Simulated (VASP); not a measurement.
A run of VASP 6.6.1 is set up as follows.

INCAR

```
PREC = Accurate
ENCUT = 600
EDIFF = 1E-6
ISMEAR = 0
SIGMA = 0.05
LREAL = F
LASPH = T
NELM = 120
ALGO = Normal
ISIF = 2
LWAVE = F
LCHARG = T
GGA = CA
LELF = T
LVHAR = T
NBANDS = 28
GGA_COMPAT = F
```

Contents of KPOINTS:

```
Automatic mesh
0
Gamma
  6 6 6
```

File POSCAR:

```
BaTiO3
1.0
    2.7879170987      1.6096046874      2.2805008918
   -2.7879170987      1.6096046874      2.2805008918
    0.0000000000     -3.2192093748      2.2805008918
Ba Ti O
1 1 3
Direct
   -0.0287111013     -0.0287111013     -0.0287111013
    0.5093382133      0.5093382133      0.5093382133
    0.4910325072      0.4910325072      0.9867745297
    0.4910325072      0.9867745297      0.4910325072
    0.9867745297      0.4910325072      0.4910325072
```

Potentials or basis: VASP PAW LDA potentials, release 64 (Ba_sv, Ti_sv, O).

Launch:

```console
$ cat potpaw_LDA.64/Ba_sv/POTCAR potpaw_LDA.64/Ti_sv/POTCAR potpaw_LDA.64/O/POTCAR > POTCAR
$ mpirun -np 1 vasp_std > vasp.out
```

(1) What does it give for the pressure?

(2) What does it give for the largest force?

(3) Estimate the band gap on the k mesh.

## Answers

(1) 3.3 GPa.

(2) 1.512 eV/Å.

(3) 2.06 eV (least direct gap 2.31 eV).

Caveat: the cell differs from its parent crystal (all Ba atoms moved +0.200 Å, as atom 1 towards its neighbour atom 2 (Ti) at 3.360 Å); the cell stands under pressure; spin-orbit coupling is left out, which moves the levels of the heavy elements; forces of over 1 eV/Å act on the atoms, so gaps and moduli don't describe the material at rest.

Run time: the LDA single point behind this (5 atoms in its input) needed 39 s of wall time on one MPI rank of Intel Xeon 8481C. The host was shared with other jobs.
